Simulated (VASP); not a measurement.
Fe3N2, 5 atoms in the cell. It takes space group Pmmm (No. 47, orthorhombic). The conventional cell has a = 2.761 Å, b = 3.859 Å, c = 5.034 Å, α = 90.00°, β = 90.00°, γ = 90.00°. Within 2.8 Å of Fe (site symmetry mm2) lie 4 N at 2.05 Å and 8 Fe at 2.33 to 2.76 Å. Fe (site symmetry mmm) has 10 Fe at 2.64 to 2.76 Å and 8 N at 2.81 to 3.62 Å within 3.7 Å. Within 1.8 Å of N (site symmetry m2m) lie 1 N at 1.35 Å. The cell was generated, and may not be a known phase.

* Program: VASP 6.6.1
* Task: single point
* Functional: PBE
* Potentials or basis: VASP PAW PBE potentials, release 64 (Fe, N)
* Cutoff: 600 eV
* k mesh: 4 × 3 × 3
* Occupations: gaussian, width 0.15 eV
* Spin: collinear spin, ferromagnetic start
* Starting moments: [4.0, 4.0, 4.0, 0.0, 0.0] μB
* Dipole correction: no
* Further INCAR settings: ALGO = Normal; EDIFF = 1e-06; NBANDS = 29

Potentials or basis: VASP PAW PBE potentials, release 64 (Fe, N).

Run with:

```console
$ cat potpaw_PBE.64/Fe/POTCAR potpaw_PBE.64/N/POTCAR > POTCAR
$ mpirun -np 1 vasp_std > vasp.out
```

Hardware: 1 thread of Intel Xeon 8481C (shared host).

Q: Estimate the wall time of this run.

A: Run time: 71 s on 1 thread of Intel Xeon 8481C, on a shared host, peak memory 0.21 GiB. Counts: scf iterations 18, k points 12.
